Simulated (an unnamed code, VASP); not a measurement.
## CuSi32Ni32: VASP beside the unnamed code

```
Si Ni Cu
1.0
    10.27682    0.00000    0.00000
     5.13841    6.79412    0.00000
     0.00000    0.00000   11.19701
Si Ni Cu
32 32 1
Cartesian
  4.1487 2.7366 3.4351
  9.2872 5.7587 3.4351
  0.9139 0.8506 2.3290
  6.0508 4.2397 2.3384
  6.7968 5.9235 5.1605
  6.7705 2.5128 5.1462
  3.5127 4.2204 0.4416
  3.4024 0.8506 0.2465
  4.2302 2.5498 8.8704
  9.3686 5.9455 8.8705
  0.8877 0.8506 7.8954
  6.0598 4.2462 7.9122
  6.7705 5.9318 10.6891
  6.8200 2.5553 10.6954
  3.4740 4.2645 6.1135
  3.4956 0.8506 6.1157
  9.3827 2.5466 3.2879
  14.5211 5.9488 3.2879
  6.3532 0.8506 2.1778
  11.1892 4.2556 2.3384
  11.9089 5.9826 5.1462
  11.9352 2.5719 5.1605
  8.6511 4.2750 0.4416
  8.6450 0.8506 0.4810
  9.3614 2.5497 8.8803
  14.4999 5.9457 8.8803
  6.0591 0.8506 7.9061
  11.1983 4.2492 7.9122
  11.9584 5.9401 10.6954
  11.9089 2.5636 10.6892
  8.6124 4.2309 6.1135
  8.6330 0.8506 6.1131
  2.5141 0.8506 3.9695
  7.7214 4.1867 3.8894
  2.5022 2.5918 1.7313
  7.6407 5.9036 1.7313
  5.1981 4.3024 4.6059
  5.1694 0.8506 4.5671
  5.0987 5.9475 1.0584
  5.1499 2.6042 0.9999
  2.5847 0.8506 9.3747
  7.7622 4.2457 9.4332
  2.5241 2.5526 7.3605
  7.6626 5.9428 7.3605
  5.1973 4.2453 10.1248
  5.2132 0.8506 10.1077
  5.0871 5.9420 6.6661
  5.0822 2.5572 6.6541
  7.7919 0.8506 3.8833
  12.8598 4.3087 3.8894
  7.7145 2.6114 1.7342
  12.8529 5.8840 1.7342
  10.3366 4.1930 4.6059
  10.3113 0.8506 4.5644
  10.2883 5.8912 0.9999
  10.2371 2.5479 1.0584
  7.7635 0.8506 9.4527
  12.9006 4.2497 9.4332
  7.6544 2.5385 7.3624
  12.7928 5.9568 7.3624
  10.3357 4.2501 10.1248
  10.3178 0.8506 10.1332
  10.2206 5.9381 6.6541
  10.2255 2.5534 6.6661
  4.1450 0.8506 2.3064
```

Alike in both runs: functional PBE; k mesh 2 × 2 × 2; occupations methfessel-paxton of order 1, width 0.1 eV; no spin polarisation.

The unnamed code relaxed the structure, and its values are those at the end. VASP's run is a single point on that final structure, the one shown.

|  | VASP | unnamed code |
| --- | --- | --- |
| version | VASP 6.6.1 | unnamed code |
| potentials or method | VASP PAW PBE potentials, release 64 (Si, Ni, Cu) | plane-wave PAW DFT |
| plane-wave cutoff (eV) | 520 | 420 |
| valence electrons in the cell | 459 | 723 |

|  | VASP | unnamed code | unnamed code less VASP |
| --- | --- | --- | --- |
| rms of the force components (eV/Å) | 0.006 | 0.000 | -0.0060 |

With one functional, cell and mesh, what is left measures potentials, basis and numerics. VASP's potentials hold 459 valence electrons a cell and the unnamed code's 723, so a difference there can come from the potentials and not from the codes.

The k mesh is coarse, so the values compare programs but aren't converged.

Cost of the runs:

|  | VASP | unnamed code |
| --- | --- | --- |
| wall time | not given | 15 s |
| run on | 1 MPI rank | 4 threads |
| processor | Intel Xeon Platinum 8481C (Sapphire Rapids) | AMD EPYC 7R13 (Zen 3) |
| GPUs | 1 NVIDIA H100 GPU | 1 NVIDIA H100 GPU |
| launch command | `mpirun -np 1 vasp_std > vasp.out` | not recorded |

Each time is that of a single run on a shared host, so it is rough. The unnamed code's time covers its whole relaxation, of 7 steps. The unnamed code was a development build. These times show the scale of the cost.
